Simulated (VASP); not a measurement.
# LiBeS3 (P4mm) in VASP: further runs

The runs below take LiBeS3 through single point, relaxation of cell and atoms, with PBE.

Program: VASP 6.6.1. These are calculated values, not measurements. Logs are shortened: lines on timing, memory, paths and dates and some standing lists are left out, and cuts for length are marked.

## 1. The cell of the first run

The structure is tetragonal, space group P4mm (No. 99). Conventional cell: a = 4.182 Å, b = 4.182 Å, c = 4.182 Å, α = 90.00°, β = 90.00°, γ = 90.00°. Li (site symmetry 4mm) has 12 S at 2.91 to 3.01 Å and 8 Be at 3.62 Å within 3.8 Å. Be (site symmetry 4mm) has 6 S at 2.02 to 2.16 Å within 2.7 Å. Within 3.1 Å of S (site symmetry 2mm) lie 2 Be at 2.09 Å and 4 Li at 2.91 to 3.01 Å and 8 S at 2.96 Å. S (site symmetry 4mm) has 2 Be at 2.02 to 2.16 Å within 2.7 Å.

## 2. Single point, PBE

File INCAR:

```
PREC = Accurate
ENCUT = 520
EDIFF = 1E-7
ISMEAR = 0
SIGMA = 0.1
LREAL = F
LASPH = T
NELM = 100
ALGO = Normal
ISIF = 2
LWAVE = F
LCHARG = T
GGA = PE
LELF = T
LVHAR = T
NBANDS = 20
```

File KPOINTS:

```
regular mesh
0
Gamma
  4 4 4
```

File POSCAR:

```
LiBeS3
1.0
    4.1822825900      0.0000000000      0.0000000000
    0.0000000000      4.1822825900      0.0000000000
    0.0000000000      0.0000000000      4.1822825900
Li Be S
1 1 3
Direct
    0.5000000000      0.5000000000      0.4823757100
    0.0000000000      0.0000000000      0.9823757100
    0.0000000000      0.5000000000      0.0000000000
    0.5000000000      0.0000000000      0.0000000000
    0.0000000000      0.0000000000      0.5000000000
```

Potentials or basis: VASP PAW PBE potentials, release 64 (Li_sv, Be, S).

Run with:

```console
cat potpaw_PBE.64/Li_sv/POTCAR potpaw_PBE.64/Be/POTCAR potpaw_PBE.64/S/POTCAR > POTCAR
mpirun -np 1 vasp_std > vasp.out
```

OUTCAR:

```text
PREC = Accurate
   ENCUT = 520
   EDIFF = 1E-7
   ISMEAR = 0
   LREAL = F
   LASPH = T
   NELM = 100
   ISIF = 2
   GGA = PE

 ion  position               nearest neighbor table
   1  0.500  0.500  0.482-
   2  0.000  0.000  0.982-   5 2.02   4 2.09   3 2.09   3 2.09   4 2.09   5 2.16
   3  0.000  0.500  0.000-   2 2.09   2 2.09
   4  0.500  0.000  0.000-   2 2.09   2 2.09
   5  0.000  0.000  0.500-   2 2.02   2 2.16

  LATTYP: Found a simple cubic cell.
 ALAT       =     4.1822825900

  Lattice vectors:

 A1 = (   4.1822825900,   0.0000000000,   0.0000000000)
 A2 = (   0.0000000000,   4.1822825900,   0.0000000000)
 A3 = (   0.0000000000,   0.0000000000,   4.1822825900)

Analysis of symmetry for initial positions (statically):
=====================================================================
 Subroutine PRICEL returns:
 Original cell was already a primitive cell.

 Routine SETGRP: Setting up the symmetry group for a
 simple cubic supercell.

 Subroutine GETGRP returns: Found  8 space group operations
 (whereof  8 operations were pure point group operations)
 out of a pool of 48 trial point group operations.

The static configuration has the point symmetry C_4v.

Analysis of symmetry for dynamics (positions and initial velocities):
=====================================================================
 Subroutine PRICEL returns:
 Original cell was already a primitive cell.

 Routine SETGRP: Setting up the symmetry group for a
 simple cubic supercell.

 Subroutine GETGRP returns: Found  8 space group operations
 (whereof  8 operations were pure point group operations)
 out of a pool of 48 trial point group operations.

The dynamic configuration has the point symmetry C_4v.

 Subroutine INISYM returns: Found  8 space group operations
 (whereof  8 operations are pure point group operations),
 and found     1 'primitive' translations

----------------------------------------------------------------------------------------

                                     Primitive cell

  volume of cell :      73.1543

  direct lattice vectors                    reciprocal lattice vectors
     4.182282590  0.000000000  0.000000000     0.239103881  0.000000000  0.000000000
     0.000000000  4.182282590  0.000000000     0.000000000  0.239103881  0.000000000
     0.000000000  0.000000000  4.182282590     0.000000000  0.000000000  0.239103881

  length of vectors
     4.182282590  4.182282590  4.182282590     0.239103881  0.239103881  0.239103881

  position of ions in fractional coordinates (direct lattice)
     0.500000000  0.500000000  0.482375710
     0.000000000  0.000000000  0.982375710
     0.000000000  0.500000000  0.000000000
     0.500000000  0.000000000  0.000000000
     0.000000000  0.000000000  0.500000000

  ion indices of the primitive-cell ions
   primitive index   ion index
                 1           1
                 2           2
                 3           3
                 4           4
                 5           5

----------------------------------------------------------------------------------------

 KPOINTS: regular mesh

Automatic generation of k-mesh.
 Grid dimensions read from file:
 generate k-points for:    4    4    4

 Generating k-lattice:

  Cartesian coordinates                     Fractional coordinates (reciprocal lattice)
     0.059775970  0.000000000  0.000000000     0.250000000  0.000000000  0.000000000
     0.000000000  0.059775970  0.000000000     0.000000000  0.250000000  0.000000000
     0.000000000  0.000000000  0.059775970     0.000000000  0.000000000  0.250000000

  Length of vectors
     0.059775970  0.059775970  0.059775970

  Shift w.r.t. Gamma in fractional coordinates (k-lattice)
     0.000000000  0.000000000  0.000000000

 Subroutine IBZKPT returns following result:
 ===========================================

 Found     18 irreducible k-points:

 Following reciprocal coordinates:
            Coordinates               Weight
  0.000000  0.000000  0.000000      1.000000
  0.250000  0.000000  0.000000      4.000000
  0.000000  0.000000  0.250000      2.000000
  0.500000  0.000000  0.000000      2.000000
  0.000000  0.000000  0.500000      1.000000
  0.250000  0.250000  0.000000      4.000000
[... 10 lines left out ...]
  0.250000  0.500000  0.500000      4.000000
  0.500000  0.500000  0.500000      1.000000
   k-points           NKPTS =     18   k-points in BZ     NKDIM =     18   number of bands    NBANDS=     20
   number of dos      NEDOS =    301   number of ions     NIONS =      5
   total plane-waves  NPLWV =  32768
   dimension x,y,z NGX =    32 NGY =   32 NGZ =   32
   dimension x,y,z NGXF=    64 NGYF=   64 NGZF=   64
   ions per type =               1   1   3
   NGX,Y,Z   is equivalent  to a cutoff of  12.72, 12.72, 12.72 a.u.
   NGXF,Y,Z  is equivalent  to a cutoff of  25.44, 25.44, 25.44 a.u.
 SYSTEM =  unknown system
   PREC   = accura    normal or accurate (medium, high low for compatibility)
   ISTART =      0    job   : 0-new  1-cont  2-samecut
   ICHARG =      2    charge: 1-file 2-atom 10-const
   ISPIN  =      1    spin polarized calculation?
   LNONCOLLINEAR =      F non collinear calculations
   LSORBIT =      F    spin-orbit coupling
   LASPH  =      T    aspherical Exc in radial PAW
   ENCUT  =  520.0 eV  38.22 Ry    6.18 a.u.   7.78  7.78  7.78*2*pi/ulx,y,z
   NELM   =    100;   NELMIN=  2; NELMDL= -5     # of ELM steps
   EDIFF  = 0.1E-06   stopping-criterion for ELM
   LREAL  =      F    real-space projection
   EDIFFG = 0.1E-05   stopping-criterion for IOM
   NSW    =      0    number of steps for IOM
   IBRION =     -1    ionic relax: 0-MD 1-quasi-New 2-CG
   NFREE  =      0    steps in history (QN), initial steepest desc. (CG)
   ISIF   =      2    stress and relaxation
   ISYM   =      2    0-nonsym 1-usesym 2-fastsym
   POTIM  = 0.5000    time-step for ionic-motion
   TEBEG  =    0.0;   TEEND  =   0.0 temperature during run
   PSTRESS=    0.0 pullay stress
   NELECT =      23.0000    total number of electrons
   NUPDOWN=      -1.0000    fix difference up-down
   EMIN   =  10.00;   EMAX   =-10.00  energy-range for DOS
   EFERMI =   0.00;   METHOD = LEGACY
   ISMEAR =     0;   SIGMA  =   0.10  broadening in eV -4-tet -1-fermi 0-gaus
   EFERMI_NEDOS =   21; number of points for ismear=-14 and -15
   IALGO  =     38    algorithm
   IMIX   =      4    mixing-type and parameters
     AMIX     =   0.40;   BMIX     =  1.00
     AMIX_MAG =   1.60;   BMIX_MAG =  1.00
  volume/ion in A,a.u.               =      14.63        98.73
  Fermi-wavevector in a.u.,A,eV,Ry     =   1.113194  2.103631 16.860342  1.239200
  Thomas-Fermi vector in A             =   2.249776
   LORBIT       =      0    0 simple, 1 ext, 2 COOP (PROOUT), +10 PAW based schemes
   GGA     = PE    functional components
   LHFCALC =     F    Hartree Fock is set to
   AEXX    =    0.0000 exact exchange contribution
   IVDW    =     0    specifies the selected vdW correction
   LEPSILON=     F    determine dielectric tensor
   LRPA    =     F    only Hartree local field effects (RPA)
 non-spin polarized calculation
 Gauss-broadening in eV      SIGMA  =   0.10
  energy-cutoff  :      520.00
  volume of cell :       73.15
 maximum number of plane-waves:      1986
 NGX is ok and might be reduce to    32

 number of electron      22.9999998 magnetization

 Free energy of the ion-electron system (eV)
  ---------------------------------------------------
  ext. energy  EPLUGINS =         0.00000000
  ---------------------------------------------------
  free energy    TOTEN  =       -17.78204091 eV

  energy without entropy =      -17.75330719  energy(sigma->0) =      -17.76767405

 E-fermi :   5.5948     XC(G=0):  -9.9487

 val. band max:        5.5934105127   @ k =   0.0000   0.5000   0.5000
 cond. band min:       5.6083049767   @ k =   0.2500   0.2500   0.2500
 fundamental gap:      0.0148944640
 Fermi energy:         5.5948479481

 k-point     1 :       0.0000    0.0000    0.0000
  band No.  band energies     occupation
      1     -41.0364      2.00000
      2      -9.9289      2.00000
      3      -5.6938      2.00000
      4      -5.6881      2.00000
      5      -0.8616      2.00000
      6      -0.8616      2.00000
[... 12 lines left out ...]
     19      12.0459      0.00000
     20      12.3744      0.00000

 k-point     2 :       0.2500    0.0000    0.0000
  band No.  band energies     occupation
      1     -41.0363      2.00000
      2      -9.5924      2.00000
      3      -6.6693      2.00000
      4      -5.6342      2.00000
      5      -0.5768      2.00000
      6      -0.5711      2.00000
[... 12 lines left out ...]
     19      13.6532      0.00000
     20      13.6833      0.00000

 k-point     3 :       0.0000    0.0000    0.2500
  band No.  band energies     occupation
      1     -41.0363      2.00000
      2      -9.5927      2.00000
      3      -6.6714      2.00000
      4      -5.6300      2.00000
      5      -0.5767      2.00000
      6      -0.5767      2.00000
[... 12 lines left out ...]
     19      13.5872      0.00000
     20      13.6958      0.00000

 k-point     4 :       0.5000    0.0000    0.0000
  band No.  band energies     occupation
      1     -41.0363      2.00000
      2      -8.9824      2.00000
      3      -7.7544      2.00000
      4      -5.5739      2.00000
      5      -0.1916      2.00000
      6      -0.1856      2.00000
[... 291 lines left out ...]
 k-point    17 :       0.2500    0.5000    0.5000
  band No.  band energies     occupation
      1     -41.0362      2.00000
      2      -7.5515      2.00000
      3      -7.4439      2.00000
      4      -7.4395      2.00000
      5      -2.1718      2.00000
      6       0.0931      2.00000
[... 12 lines left out ...]
     19      14.1913      0.00000
     20      14.1950      0.00000

 k-point    18 :       0.5000    0.5000    0.5000
  band No.  band energies     occupation
      1     -41.0360      2.00000
      2      -7.3320      2.00000
      3      -7.3302      2.00000
      4      -7.3302      2.00000
      5      -3.1380      2.00000
      6       0.1672      2.00000
[... 12 lines left out ...]
     19      15.4572      0.00000
     20      15.4749      0.00000

------------------------ aborting loop because EDIFF is reached ----------------------------------------

  FORCE on cell =-STRESS in cart. coord.  units (eV):
  Direction    XX          YY          ZZ          XY          YZ          ZX
  --------------------------------------------------------------------------------------
  -------------------------------------------------------------------------------------
  Total        5.0230241      5.0230241      5.4283767      0.0000000      0.0000000      0.0000000
  in kB      110.0109009    110.0109009    118.8886611      0.0000000      0.0000000      0.0000000
  external PRESSURE =     112.9701543 kB  Pullay stress =       0.0000000 kB

 VOLUME and BASIS-vectors are now :
 -----------------------------------------------------------------------------
  energy-cutoff  :      520.00
  volume of cell :       73.15
      direct lattice vectors                 reciprocal lattice vectors
     4.182282590  0.000000000  0.000000000     0.239103881  0.000000000  0.000000000
     0.000000000  4.182282590  0.000000000     0.000000000  0.239103881  0.000000000
     0.000000000  0.000000000  4.182282590     0.000000000  0.000000000  0.239103881

 POSITION                                       TOTAL-FORCE (eV/Angst)
 -----------------------------------------------------------------------------------
      2.09114      2.09114      2.01743        -0.000000      0.000000     -0.022860
      0.00000      0.00000      4.10857        -0.000000     -0.000000      0.445312
      0.00000      2.09114      0.00000         0.000000     -0.000000      0.112795
      2.09114      0.00000      0.00000        -0.000000     -0.000000      0.112795
      0.00000      0.00000      2.09114         0.000000     -0.000000     -0.648042
 -----------------------------------------------------------------------------------
    total drift:                                0.000000      0.000000     -0.000026

  FREE ENERGIE OF THE ION-ELECTRON SYSTEM (eV)
  ---------------------------------------------------
  free  energy   TOTEN  =       -17.7820409143 eV

  energy  without entropy=      -17.7533071935  energy(sigma->0) =      -17.76767405
```

Wall time 12 s (1 thread of AMD EPYC 9R45 (Zen 5), shared host); peak memory 0.14 GiB.

What came out:

```
Free energy            : -17.7820 eV
Largest force          : 0.648 eV/Å
Band gap on the k mesh : zero (an odd number of electrons rules out a gap without spin polarisation)
```

Forces on the atoms (eV/Å):
```
Li   0.000  0.000 -0.023
Be   0.000  0.000  0.445
S    0.000  0.000  0.113
S    0.000  0.000  0.113
S    0.000  0.000 -0.648
```

Levels at points of the mesh, in eV from the Fermi level:
```csv
k point,band 10,band 11,band 12,band 13,band 14,band 15
"(0.00, 0.00, 0.00)",-0.94,-0.21,-0.20,-0.20,0.95,5.98
"(0.50, 0.00, 0.00)",-2.66,-2.02,-0.35,-0.34,4.03,4.46
"(0.00, 0.00, 0.50)",-2.65,-2.02,-0.35,-0.35,3.94,4.51
"(0.50, 0.50, 0.00)",-2.37,-2.37,0.03,1.30,4.72,4.81
"(0.00, 0.50, 0.50)",-2.37,-2.37,0.00,1.30,4.72,4.80
"(0.50, 0.50, 0.50)",0.14,1.36,1.37,1.37,2.35,5.03
```

Caveat: the k points lie up to 0.38 Å⁻¹ apart, too coarse for converged energies and pressures of a metal; the cutoff is under 1.25 times the usual one of these potentials, so pressure, stress and relaxed cells hold a basis-set (Pulay) error; an odd number of electrons without spin polarisation forces a metal; a magnetic or distorted state may lie lower.

## 3. Relaxation of cell and atoms, PBE

File INCAR:

```
PREC     = Accurate       # precision mode
ENCUT    = 600            # plane-wave cutoff, eV
EDIFF    = 1E-6           # SCF threshold, eV
ISMEAR   = 0              # smearing method
SIGMA    = 0.1            # smearing width, eV
LREAL    = F              # projectors in reciprocal space
LASPH    = T              # aspherical terms in the spheres
NELM     = 80             # most SCF steps
ALGO     = Normal         # electronic algorithm
ISIF     = 3              # what is computed and relaxed
LWAVE    = F              # write WAVECAR
LCHARG   = F              # write CHGCAR
GGA      = PE             # functional
IBRION   = 2              # ionic algorithm
NSW      = 90             # ionic steps
EDIFFG   = -0.04          # ionic threshold
```

KPOINTS is that of step 2.

POSCAR is that of step 2.

Potentials or basis: VASP PAW PBE potentials, release 64 (Li_sv, Be, S).

Run with:

```console
cat potpaw_PBE.64/Li_sv/POTCAR potpaw_PBE.64/Be/POTCAR potpaw_PBE.64/S/POTCAR > POTCAR
mpirun -np 1 vasp_std > vasp.out
```

Wall time 9.1 min (1 thread of AMD EPYC 9R45 (Zen 5), shared host); peak memory 0.19 GiB.

Results (log left out):

- Free energy: -19.8916 eV
- Relaxed volume: 17.02 Å³/atom
- Relaxed cell: a = 3.619 Å, b = 3.619 Å, c = 6.497 Å, α = 90.00°, β = 90.00°, γ = 90.00°
- Space group after relaxing (to 0.1 Å): P4mm (No. 99)
- Energy gained by relaxing: 421.9 meV/atom
- Ionic steps: 68
- Pressure after relaxing: 0.1 GPa
- Largest force after relaxing: 0.024 eV/Å
- Band gap on the k mesh: zero (an odd number of electrons rules out a gap without spin polarisation)

Forces on the atoms (eV/Å):
```
Li   0.000  0.000  0.020
Be   0.000  0.000 -0.024
S    0.000  0.000  0.009
S    0.000  0.000  0.009
S    0.000  0.000 -0.015
```

Stress tensor (GPa, compression positive):
```
0.05 0.00 0.00
0.00 0.05 0.00
0.00 0.00 0.24
```

The path:
```csv
step,energy change (eV),largest force (eV/Å),pressure (GPa),volume (Å³)
1,0.0000,0.6481,11.32,73.15
3,-0.3768,0.0427,0.00,84.83
5,-0.3777,0.0502,-0.02,84.85
7,-0.3835,0.0831,-0.06,84.95
9,-0.4066,0.2340,-0.01,85.35
11,-0.4070,0.2850,0.03,85.39
13,-0.4072,0.2887,0.04,85.40
15,-0.4080,0.3037,0.05,85.42
17,-0.4102,0.3688,0.11,85.51
19,-0.4105,0.4112,0.17,85.56
21,-0.4180,0.3551,0.12,85.65
23,-0.4401,0.1905,0.03,86.04
25,-0.4443,0.3589,0.04,86.27
27,-0.4634,0.3836,0.09,86.47
29,-0.5309,0.3549,0.59,87.25
31,-0.5382,0.4259,0.99,87.49
33,-0.5798,0.5578,0.27,89.56
35,-0.5840,1.1270,0.02,98.20
37,-0.6324,0.8936,-0.38,96.46
39,-0.8565,1.0383,-2.13,102.86
41,-0.8623,1.0610,-1.99,104.49
43,-0.9698,1.0496,-2.50,103.61
45,-1.1544,1.4219,3.23,90.42
47,-1.3443,1.1999,3.52,87.17
49,-1.3670,1.1487,13.36,73.41
51,-1.8292,0.5393,3.88,81.30
53,-2.0438,0.3039,-1.07,85.73
55,-2.0610,0.2802,-0.84,85.28
57,-2.0854,0.2159,0.19,83.64
59,-2.0923,0.1948,0.23,83.85
61,-2.1033,0.0750,0.46,84.63
63,-2.1061,0.0854,-0.21,85.67
65,-2.1079,0.1229,-0.20,85.52
67,-2.1087,0.0468,0.15,85.08
68,-2.1095,0.0236,0.12,85.08
```

Final structure:
```
Li Be S
1.0
     3.61880    0.00000    0.00000
     0.00000    3.61880    0.00000
     0.00000    0.00000    6.49685
Li Be S
1 1 3
Direct
  0.50000 0.50000 0.48346
  0.00000 0.00000 0.84207
  0.00000 0.50000 0.04751
  0.50000 0.00000 0.04751
  0.00000 0.00000 0.54420
```

Levels at points of the mesh, in eV from the Fermi level:
```tsv
k point	band 9	band 10	band 11	band 12	band 13	band 14
(0.00, 0.00, 0.00)	-0.45	-0.45	-0.14	2.04	2.04	2.29
(0.50, 0.00, 0.00)	-2.66	-2.43	-1.58	-1.21	0.09	5.72
(0.00, 0.00, 0.50)	-0.56	-0.56	-0.16	2.07	2.07	2.22
(0.50, 0.50, 0.00)	-2.48	-2.48	-2.34	3.67	4.07	4.18
(0.00, 0.50, 0.50)	-2.43	-2.40	-1.80	-1.54	-0.01	3.80
(0.50, 0.50, 0.50)	-2.06	-1.54	-1.54	3.27	3.67	3.85
```

Caveat: the k points lie up to 0.43 Å⁻¹ apart in the final cell, too coarse for converged energies and pressures of a metal; the cutoff is under 1.25 times the usual one of these potentials, so pressure, stress and relaxed cells hold a basis-set (Pulay) error; the volume moved by over 15 % at a fixed basis, so the end points are rough; an odd number of electrons without spin polarisation forces a metal; a magnetic or distorted state may lie lower.
